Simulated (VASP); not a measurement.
Crystal: SiBN2.

```
Si B N
1.0
     3.11412    0.00000    0.00000
     0.00000    3.11412    0.00000
     0.00000    0.00000    4.26080
Si B N
1 1 2
Direct
  0.00000 0.00000 0.00000
  0.50000 0.50000 0.50000
  0.00000 0.00000 0.50000
  0.50000 0.50000 0.00000
```

The cell was generated, and may not be a known phase.

| Property | Result |
| --- | --- |
| Program | VASP 6.6.1 |
| Task | relaxation of cell and atoms |
| Functional | PBE |
| Potentials or basis | VASP PAW PBE potentials, release 64 (Si, B, N) |
| Cutoff | 600 eV |
| k mesh | 6 × 6 × 5 |
| Occupations | gaussian, width 0.2 eV |
| Spin | no spin polarisation |

At the start: pressure -44.2 GPa; volume 10.33 Å³/atom.

**Question.** How do energy, volume and symmetry change on relaxing?

**Answer.** Over 7 steps the energy falls by 568.0 meV/atom and the volume is 7.34 Å³/atom (-28.9 %); space group P4/mmm (No. 123, to 0.1 Å) before and after.

The path:
| step | energy change (eV) | largest force (eV/Å) | pressure (GPa) | volume (Å³) |
| --- | --- | --- | --- | --- |
| 1 | 0.0000 | 0.0000 | -44.18 | 41.32 |
| 2 | -1.9899 | 0.0000 | 34.49 | 26.51 |
| 3 | -2.2681 | 0.0000 | -0.27 | 29.36 |
| 4 | -2.2673 | 0.0000 | 1.76 | 29.15 |
| 5 | -2.2716 | 0.0000 | -0.93 | 29.47 |
| 6 | -2.2716 | 0.0000 | -0.93 | 29.47 |
| 7 | -2.2721 | 0.0000 | 0.35 | 29.36 |

Final structure:
```
Si B N
1.0
     2.80958    0.00000    0.00000
     0.00000    2.80958    0.00000
     0.00000    0.00000    3.71965
Si B N
1 1 2
Direct
  0.00000 0.00000 0.00000
  0.50000 0.50000 0.50000
  0.00000 0.00000 0.50000
  0.50000 0.50000 0.00000
```

Caveat: the volume moved by over 15 % at a fixed basis, so the end points are rough; an odd number of electrons without spin polarisation forces a metal; a magnetic or distorted state may lie lower.

Run time: the PBE cell relaxation behind this (4 atoms in its input) took 80 s of wall time on one MPI rank of Intel Xeon 8481C. Launch command: `mpirun -np 1 vasp_std > vasp.out`. The host was shared, so the time is rough.
